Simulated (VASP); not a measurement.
Here is a VASP 6.6.1 calculation.

POSCAR

```
Cr
1.0
   -1.3496510146      1.3496510146      1.3496510146
    1.3496510146     -1.3496510146      1.3496510146
    1.3496510146      1.3496510146     -1.3496510146
Cr
1
Direct
    0.0000000000      0.0000000000      0.0000000000
```

The input INCAR.step1:

```
SYSTEM = Cr
PREC = Accurate
ENCUT = 520
ISMEAR = -1
SIGMA = 0.08
LREAL = .False.
LASPH = .True.
NELM = 100
NBANDS = 12
GGA = PE
ALGO = Normal
EDIFF = 1E-4
LWAVE = .True.
LCHARG = .False.
```

The input INCAR.step2:

```
SYSTEM = Cr
PREC = Accurate
ENCUT = 520
EDIFF = 1E-6
ISMEAR = -1
SIGMA = 0.08
LREAL = .False.
LASPH = .True.
NELM = 100
ALGO = Normal
ISIF = 2
LWAVE = .False.
LCHARG = .False.
METAGGA = R2SCAN
LMIXTAU = .True.
NBANDS = 12
ISTART = 1
```

File KPOINTS:

```
Automatic mesh
0
Gamma
  16 16 16
  0 0 0
```

Potentials or basis: VASP PAW PBE potentials, release 64 (Cr_pv).

The run is started by

```sh
$ cat potpaw_PBE.64/Cr_pv/POTCAR > POTCAR
$ cp INCAR.step1 INCAR
$ mpirun -np 1 vasp_std > vasp.out
$ cp INCAR.step2 INCAR
$ mpirun -np 1 vasp_std > vasp.out
```

Problem. What does it give for the pressure?

Solution. 53.7 GPa.

Problem. What does it give for the band gap on the k mesh?

Solution. Zero (bands 6 and 7 overlap by 4.33 eV).

Caveat: the cell stands under pressure; the PAW data sets were made with another functional, which shifts forces and pressure a little; the run has no spin polarisation. Spin polarisation is off, so any magnetic state and its effect on volume and gap are missing.

The r2SCAN single point behind this needed 93 s on one MPI rank of Intel Xeon 8259CL. The host was shared, so the time is rough.
